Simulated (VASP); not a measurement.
# NbIn2Se3 (P6/mmm) in VASP: notebook

Runs on NbIn2Se3. Level: PBE. Tasks: single point.

Everything below comes from runs of VASP 6.6.1. Logs are shortened: lines on timing, memory, paths and dates and some standing lists are left out, and cuts for length are marked.

### Step 1. The cell of the first run

It takes space group P6/mmm (No. 191, hexagonal). Conventional cell: a = 6.300 Å, b = 6.300 Å, c = 4.266 Å, α = 90.00°, β = 90.00°, γ = 120.00°. Nb (site symmetry 6/mmm) has 6 In at 3.64 Å and 12 Se at 3.80 Å and 2 Nb at 4.27 Å within 4.8 Å. Within 3.7 Å of In (site symmetry -6m2) lie 6 Se at 2.80 Å and 3 In at 3.64 Å and 3 Nb at 3.64 Å. Se (site symmetry mmm) has 4 In at 2.80 Å and 4 Se at 3.15 Å and 4 Nb at 3.80 Å within 3.9 Å.

The cell was generated, and may not be a known phase.

### Step 2. Single point, PBE, collinear spin

INCAR reads:

```
SYSTEM = NbIn2Se3
PREC = Accurate ; ENCUT = 520
EDIFF = 1E-6 ; ISMEAR = 0
SIGMA = 0.1 ; LREAL = .False.
LASPH = .True. ; NELM = 150
ALGO = Normal ; ISIF = 2
LWAVE = .False. ; LCHARG = .True.
ISPIN = 2 ; MAGMOM = 3.5 0 0 0.06 0.06 0.06
LORBIT = 11 ; LMAXMIX = 4
GGA = PE ; LELF = .True.
LVHAR = .True. ; NBANDS = 42
```

KPOINTS reads:

```
Automatic mesh
0
Gamma
  3 3 4
  0 0 0
```

POSCAR reads:

```
NbIn2Se3
1.0
    6.3001741400      0.0000000000      0.0000000000
   -3.1500870700      5.4561108500      0.0000000000
    0.0000000000      0.0000000000      4.2661488100
Nb In Se
1 2 3
Direct
    0.0000000000      0.0000000000      0.0000000000
    0.3333333300      0.6666666700      0.0000000000
    0.6666666700      0.3333333300      0.0000000000
    0.5000000000      0.0000000000      0.5000000000
    0.0000000000      0.5000000000      0.5000000000
    0.5000000000      0.5000000000      0.5000000000
```

Potentials or basis: VASP PAW PBE potentials, release 64 (Nb_sv, In_d, Se).

On the command line:

```bash
cat potpaw_PBE.64/Nb_sv/POTCAR potpaw_PBE.64/In_d/POTCAR potpaw_PBE.64/Se/POTCAR > POTCAR
mpirun -np 1 vasp_std > vasp.out
```

OUTCAR:

```text
SYSTEM = NbIn2Se3
   PREC = Accurate
   ENCUT = 520
   EDIFF = 1E-6
   ISMEAR = 0
   LREAL = .False.
   LASPH = .True.
   NELM = 150
   ISIF = 2
   ISPIN = 2
   LORBIT = 11
   GGA = PE

 ion  position               nearest neighbor table
   1  0.000  0.000  0.000-
   2  0.333  0.667  0.000-   4 2.80   4 2.80   5 2.80   5 2.80   6 2.80   6 2.80   3 3.64   3 3.64
                             3 3.64
   3  0.667  0.333  0.000-   4 2.80   4 2.80   5 2.80   5 2.80   6 2.80   6 2.80   2 3.64   2 3.64
                             2 3.64
   4  0.500  0.000  0.500-   2 2.80   3 2.80   2 2.80   3 2.80
   5  0.000  0.500  0.500-   2 2.80   3 2.80   2 2.80   3 2.80
   6  0.500  0.500  0.500-   2 2.80   3 2.80   2 2.80   3 2.80

  LATTYP: Found a hexagonal cell.
 ALAT       =     6.3001741400
 C/A-ratio  =     0.6771477606

  Lattice vectors:

 A1 = (   6.3001741400,   0.0000000000,   0.0000000000)
 A2 = (  -3.1500870700,   5.4561108500,   0.0000000000)
 A3 = (   0.0000000000,   0.0000000000,   4.2661488100)

Analysis of symmetry for initial positions (statically):
=====================================================================
 Subroutine PRICEL returns:
 Original cell was already a primitive cell.

 Routine SETGRP: Setting up the symmetry group for a
 hexagonal supercell.

 Subroutine GETGRP returns: Found 24 space group operations
 (whereof 24 operations were pure point group operations)
 out of a pool of 24 trial point group operations.

The static configuration has the point symmetry D_6h.

Analysis of symmetry for dynamics (positions and initial velocities):
=====================================================================
 Subroutine PRICEL returns:
 Original cell was already a primitive cell.

 Routine SETGRP: Setting up the symmetry group for a
 hexagonal supercell.

 Subroutine GETGRP returns: Found 24 space group operations
 (whereof 24 operations were pure point group operations)
 out of a pool of 24 trial point group operations.

The dynamic configuration has the point symmetry D_6h.

Analysis of structural, dynamic, and magnetic symmetry:
=====================================================================
 Subroutine PRICEL returns:
 Original cell was already a primitive cell.

 Routine SETGRP: Setting up the symmetry group for a
 hexagonal supercell.

 Subroutine GETGRP returns: Found 24 space group operations
 (whereof 24 operations were pure point group operations)
 out of a pool of 24 trial point group operations.

The overall configuration has the point symmetry D_6h.

 Subroutine INISYM returns: Found 24 space group operations
 (whereof 24 operations are pure point group operations),
 and found     1 'primitive' translations

----------------------------------------------------------------------------------------

                                     Primitive cell

  volume of cell :     146.6465

  direct lattice vectors                    reciprocal lattice vectors
     6.300174140  0.000000000  0.000000000     0.158725771  0.091640367  0.000000000
    -3.150087070  5.456110850  0.000000000     0.000000000  0.183280734  0.000000000
     0.000000000  0.000000000  4.266148810     0.000000000  0.000000000  0.234403450

  length of vectors
     6.300174140  6.300174137  4.266148810     0.183280734  0.183280734  0.234403450

  position of ions in fractional coordinates (direct lattice)
     0.000000000  0.000000000  0.000000000
     0.333333330  0.666666670  0.000000000
     0.666666670  0.333333330  0.000000000
     0.500000000  0.000000000  0.500000000
     0.000000000  0.500000000  0.500000000
     0.500000000  0.500000000  0.500000000

  ion indices of the primitive-cell ions
   primitive index   ion index
                 1           1
                 2           2
                 3           3
                 4           4
                 5           5
                 6           6

[... 31 lines left out ...]
  0.000000  0.000000  0.250000      2.000000
  0.333333 -0.000000  0.250000     12.000000
  0.333333  0.333333  0.250000      4.000000
  0.000000  0.000000  0.500000      1.000000
  0.333333 -0.000000  0.500000      6.000000
  0.333333  0.333333  0.500000      2.000000
   k-points           NKPTS =      9   k-points in BZ     NKDIM =      9   number of bands    NBANDS=     42
   number of dos      NEDOS =    301   number of ions     NIONS =      6
   total plane-waves  NPLWV =  73728
   dimension x,y,z NGX =    48 NGY =   48 NGZ =   32
   dimension x,y,z NGXF=    96 NGYF=   96 NGZF=   64
   ions per type =               1   2   3
   NGX,Y,Z   is equivalent  to a cutoff of  12.67, 12.67, 12.47 a.u.
   NGXF,Y,Z  is equivalent  to a cutoff of  25.33, 25.33, 24.94 a.u.
 SYSTEM =  NbIn2Se3
   PREC   = accura    normal or accurate (medium, high low for compatibility)
   ISTART =      0    job   : 0-new  1-cont  2-samecut
   ICHARG =      2    charge: 1-file 2-atom 10-const
   ISPIN  =      2    spin polarized calculation?
   LNONCOLLINEAR =      F non collinear calculations
   LSORBIT =      F    spin-orbit coupling
   LASPH  =      T    aspherical Exc in radial PAW
   ENCUT  =  520.0 eV  38.22 Ry    6.18 a.u.  11.71 11.71  7.93*2*pi/ulx,y,z
   NELM   =    150;   NELMIN=  2; NELMDL= -5     # of ELM steps
   EDIFF  = 0.1E-05   stopping-criterion for ELM
   LREAL  =      F    real-space projection
   EDIFFG = 0.1E-04   stopping-criterion for IOM
   NSW    =      0    number of steps for IOM
   IBRION =     -1    ionic relax: 0-MD 1-quasi-New 2-CG
   NFREE  =      0    steps in history (QN), initial steepest desc. (CG)
   ISIF   =      2    stress and relaxation
   ISYM   =      2    0-nonsym 1-usesym 2-fastsym
   POTIM  = 0.5000    time-step for ionic-motion
   TEBEG  =    0.0;   TEEND  =   0.0 temperature during run
   PSTRESS=    0.0 pullay stress
   NELECT =      57.0000    total number of electrons
   NUPDOWN=      -1.0000    fix difference up-down
   EMIN   =  10.00;   EMAX   =-10.00  energy-range for DOS
   EFERMI =   0.00;   METHOD = LEGACY
   ISMEAR =     0;   SIGMA  =   0.10  broadening in eV -4-tet -1-fermi 0-gaus
   EFERMI_NEDOS =   21; number of points for ismear=-14 and -15
   IALGO  =     38    algorithm
   IMIX   =      4    mixing-type and parameters
     AMIX     =   0.40;   BMIX     =  1.00
     AMIX_MAG =   1.60;   BMIX_MAG =  1.00
  volume/ion in A,a.u.               =      24.44       164.94
  Fermi-wavevector in a.u.,A,eV,Ry     =   1.194747  2.257744 19.421226  1.427420
  Thomas-Fermi vector in A             =   2.330729
   LORBIT       =     11    0 simple, 1 ext, 2 COOP (PROOUT), +10 PAW based schemes
   GGA     = PE    functional components
   LHFCALC =     F    Hartree Fock is set to
   AEXX    =    0.0000 exact exchange contribution
   IVDW    =     0    specifies the selected vdW correction
   LEPSILON=     F    determine dielectric tensor
   LRPA    =     F    only Hartree local field effects (RPA)
 spin polarized calculation
 Gauss-broadening in eV      SIGMA  =   0.10
  energy-cutoff  :      520.00
  volume of cell :      146.65
 maximum number of plane-waves:      3972
 NGX is ok and might be reduce to    48

 number of electron      56.9999997 magnetization       4.1253445

 Free energy of the ion-electron system (eV)
  ---------------------------------------------------
  ext. energy  EPLUGINS =         0.00000000
  ---------------------------------------------------
  free energy    TOTEN  =       -20.90873081 eV

  energy without entropy =      -20.88244059  energy(sigma->0) =      -20.89558570

 E-fermi :   6.4532     XC(G=0): -10.0162

 val. band max:        6.4494934189   @ k =   0.0000   0.0000   0.0000
 cond. band min:       6.4898132258   @ k =   0.0000   0.0000   0.5000
 fundamental gap:      0.0403198068
 Fermi energy:         6.4532188058

 spin component 1

 k-point     1 :       0.0000    0.0000    0.0000
  band No.  band energies     occupation
      1     -49.3023      1.00000
      2     -25.5352      1.00000
      3     -25.5049      1.00000
      4     -25.5049      1.00000
      5      -9.0346      1.00000
      6      -8.4713      1.00000
[... 376 lines left out ...]
     39      13.6463      0.00000
     40      13.6463      0.00000
 Fermi energy:         6.4532188058

 spin component 2

 k-point     1 :       0.0000    0.0000    0.0000
  band No.  band energies     occupation
      1     -47.5706      1.00000
      2     -23.5258      1.00000
      3     -23.5258      1.00000
      4     -23.5248      1.00000
      5      -8.9965      1.00000
      6      -8.4665      1.00000
[... 376 lines left out ...]
     39      13.7755      0.00000
     40      13.7755      0.00000
 [bands above 40 left out]

------------------------ aborting loop because EDIFF is reached ----------------------------------------

  FORCE on cell =-STRESS in cart. coord.  units (eV):
  Direction    XX          YY          ZZ          XY          YZ          ZX
  --------------------------------------------------------------------------------------
  -------------------------------------------------------------------------------------
  Total        5.5176394      5.5176394      3.1201816      0.0000000      0.0000000      0.0000000
  in kB       60.2826256     60.2826255     34.0893496      0.0000000      0.0000000      0.0000000
  external PRESSURE =      51.5515336 kB  Pullay stress =       0.0000000 kB

 VOLUME and BASIS-vectors are now :
 -----------------------------------------------------------------------------
  energy-cutoff  :      520.00
  volume of cell :      146.65
      direct lattice vectors                 reciprocal lattice vectors
     6.300174140  0.000000000  0.000000000     0.158725771  0.091640367  0.000000000
    -3.150087070  5.456110850  0.000000000     0.000000000  0.183280734  0.000000000
     0.000000000  0.000000000  4.266148810     0.000000000  0.000000000  0.234403450

 POSITION                                       TOTAL-FORCE (eV/Angst)
 -----------------------------------------------------------------------------------
      0.00000      0.00000      0.00000        -0.000000     -0.000000     -0.000000
     -0.00000      3.63741      0.00000        -0.000000      0.000000      0.000000
      3.15009      1.81870      0.00000         0.000000      0.000000     -0.000000
      3.15009      0.00000      2.13307        -0.000000     -0.000000     -0.000000
     -1.57504      2.72806      2.13307        -0.000000     -0.000000     -0.000000
      1.57504      2.72806      2.13307         0.000000     -0.000000     -0.000000
 -----------------------------------------------------------------------------------
    total drift:                               -0.000000      0.000000     -0.000000

  FREE ENERGIE OF THE ION-ELECTRON SYSTEM (eV)
  ---------------------------------------------------
  free  energy   TOTEN  =       -20.9087308066 eV

  energy  without entropy=      -20.8824405933  energy(sigma->0) =      -20.89558570

 total charge

# of ion       s       p       d       tot
------------------------------------------
    1        2.075   5.879   2.679  10.633
    2        0.939   0.546   9.906  11.392
    3        0.939   0.546   9.906  11.392
    4        1.514   2.214   0.048   3.777
    5        1.514   2.214   0.048   3.777
    6        1.514   2.214   0.048   3.777
--------------------------------------------------
tot          8.496  13.614  22.636  44.746

 magnetization (x)

# of ion       s       p       d       tot
------------------------------------------
    1        0.054   0.016   2.510   2.580
    2       -0.019   0.014   0.010   0.005
    3       -0.019   0.014   0.010   0.005
    4        0.005   0.036   0.004   0.045
    5        0.005   0.036   0.004   0.045
    6        0.005   0.036   0.004   0.045
--------------------------------------------------
tot          0.031   0.152   2.541   2.725
```

Wall time 2.3 min (1 thread of Intel Xeon (Emerald Rapids), shared host); peak memory 0.36 GiB.

Results:

- Free energy: -20.9087 eV
- Pressure: 5.2 GPa
- Net moment: 4.13 μB per cell
- Site moments: Nb +2.58; In +0.01; Se +0.04 μB
- Valence electrons inside the program's atomic spheres: Nb 10.63; In 11.39; Se 3.78

Stress tensor (GPa, compression positive):
```
6.03 0.00 0.00
0.00 6.03 0.00
0.00 0.00 3.41
```

Levels at points of the mesh, in eV from the Fermi level:
Spin up:
| k point | band 29 | band 30 | band 31 | band 32 | band 33 | band 34 |
| --- | --- | --- | --- | --- | --- | --- |
| (0.00, 0.00, 0.00) | -0.40 | -0.18 | 0.00 | 0.00 | 0.33 | 1.16 |
| (0.00, 0.00, 0.50) | -0.02 | 0.04 | 0.24 | 0.24 | 0.85 | 0.85 |
Spin down:
```tsv
k point	band 23	band 24	band 25	band 26	band 27	band 28	band 29	band 30
(0.00, 0.00, 0.00)	-2.00	-2.00	-0.21	-0.05	0.12	0.12	0.18	0.18
(0.00, 0.00, 0.50)	-4.18	-3.93	-0.02	0.44	0.44	0.83	0.83	2.03
```

Caveat: the k points lie up to 0.38 Å⁻¹ apart; spin-orbit coupling is left out, which moves the levels of the heavy elements.

(Continued in part 2 of 2.)
